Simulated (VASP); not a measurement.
Wanted: the native input for a VASP 6.6.1 run.

```yaml
Task: single point
Functional: PBEsol
Potentials_or_basis: VASP PAW PBE potentials, release 64 (Ga_d, Co)
Cutoff: 520 eV
k_mesh: 16 × 16 × 16
Occupations: gaussian, width 0.15 eV
Spin: no spin polarisation
Dipole_correction: no
Further_INCAR_settings: ALGO = Fast; EDIFF = 1e-06; NBANDS = 18
```

The structure of GaCo lies in POSCAR:

```
GaCo
1.0
    2.7389450000      0.0000000000      0.0000000000
    0.0000000000      2.7389450000      0.0000000000
    0.0000000000      0.0000000000      2.8831000000
Ga Co
1 1
Direct
    0.5000000000      0.5000000000      0.5000000000
    0.0000000000      0.0000000000      0.0000000000
```

This cell differs from its parent crystal: strain -0.050 along x and y, +0.000 along z.

The input as run:

INCAR

```
SYSTEM = GaCo
PREC     = Accurate       ! precision mode
ENCUT    = 520            ! plane-wave cutoff, eV
EDIFF    = 1E-6           ! SCF threshold, eV
ISMEAR   = 0              ! smearing method
SIGMA    = 0.15           ! smearing width, eV
LREAL    = .FALSE.        ! projectors in reciprocal space
LASPH    = .TRUE.         ! aspherical terms in the spheres
NELM     = 100            ! most SCF steps
ALGO     = Fast           ! electronic algorithm
ISIF     = 2              ! what is computed and relaxed
LWAVE    = .FALSE.        ! write WAVECAR
LCHARG   = .TRUE.         ! write CHGCAR
GGA      = PS             ! functional
LELF     = .TRUE.         ! ELF
LVHAR    = .TRUE.       
NBANDS   = 18             ! bands
```

KPOINTS

```
Automatic mesh
0
G
  16 16 16
  0 0 0
```

Potentials or basis: VASP PAW PBE potentials, release 64 (Ga_d, Co).

Launch:

```console
$ cat potpaw_PBE.64/Ga_d/POTCAR potpaw_PBE.64/Co/POTCAR > POTCAR
$ mpirun -np 1 vasp_std > vasp.out
```

Results of the run:

| Property | Result |
| --- | --- |
| Pressure | 13.4 GPa |
| Band gap on the k mesh | zero (bands 11 and 12 overlap by 2.08 eV) |

Caveat: the cell differs from its parent crystal (strain -0.050 along x and y, +0.000 along z); the cell stands under pressure; the PAW data sets were made with another functional, which shifts forces and pressure a little; the run has no spin polarisation.

Run time: 62 s on 1 thread of Intel(R) Xeon(R) 6975P-C (Granite Rapids) (shared host), peak memory 0.26 GiB.
